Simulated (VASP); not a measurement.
Set up this calculation in VASP 6.6.1, as the native input.

```
Task                   : single point
Functional             : PBE
Potentials or basis    : VASP PAW PBE potentials, release 64 (Nb_sv, As)
Cutoff                 : 500 eV
k mesh                 : 12 × 12 × 6
Occupations            : gaussian, width 0.1 eV
Spin                   : collinear spin
Starting moments       : [1.0, -1.0, 0.0, 0.0] μB
Dipole correction      : no
Further INCAR settings : ALGO = Normal; EDIFF = 1e-06; NBANDS = 30
```

The structure of NbAs lies in POSCAR:

```
NbAs
1.0
    0.0000000000      3.0006127474      3.0006127474
    3.0006127474      0.0000000000      3.0006127474
    6.0012254947      6.0012254947      0.0000000000
Nb As
2 2
Direct
    1.0000000000      0.0000000000      0.0000000000
    1.0000000000      0.0000000000      0.5000000000
    0.2500000000      0.2500000000      0.1250000000
    0.2500000000      0.2500000000      0.6250000000
```

These files were run (other wordings do the same):

INCAR

```
SYSTEM = NbAs
PREC = Accurate ; ENCUT = 500
EDIFF = 1E-6 ; ISMEAR = 0
SIGMA = 0.1 ; LREAL = .False.
LASPH = .True. ; NELM = 200
ALGO = Normal ; ISIF = 2
LWAVE = .False. ; LCHARG = .False.
ISPIN = 2 ; MAGMOM = 1 -1 0 0
LORBIT = 11 ; LMAXMIX = 4
GGA = PE ; NBANDS = 30
GGA_COMPAT = .False.
```

KPOINTS

```
regular mesh
0
Gamma
  12 12 6
  0 0 0
```

Potentials or basis: VASP PAW PBE potentials, release 64 (Nb_sv, As).

Launch:

```console
$ cat potpaw_PBE.64/Nb_sv/POTCAR potpaw_PBE.64/As/POTCAR > POTCAR
$ mpirun -np 1 vasp_std > vasp.out
```

Results of the run:

```json
{
  "Pressure": "-6.3 GPa",
  "Band gap on the k mesh": "zero (filled and empty bands overlap)",
  "Net moment": "0.00 μB per cell",
  "Site moments": "Nb +0.66, -0.66; As -0.02, +0.02 μB",
  "Valence electrons inside the program's atomic spheres": "Nb 10.56; As 2.86"
}
```

Caveat: the cell stands under tension.

Wall time 16 min on 1 thread of Oxide Virtual Turin-like Processor, on a shared host, peak memory 0.55 GiB.
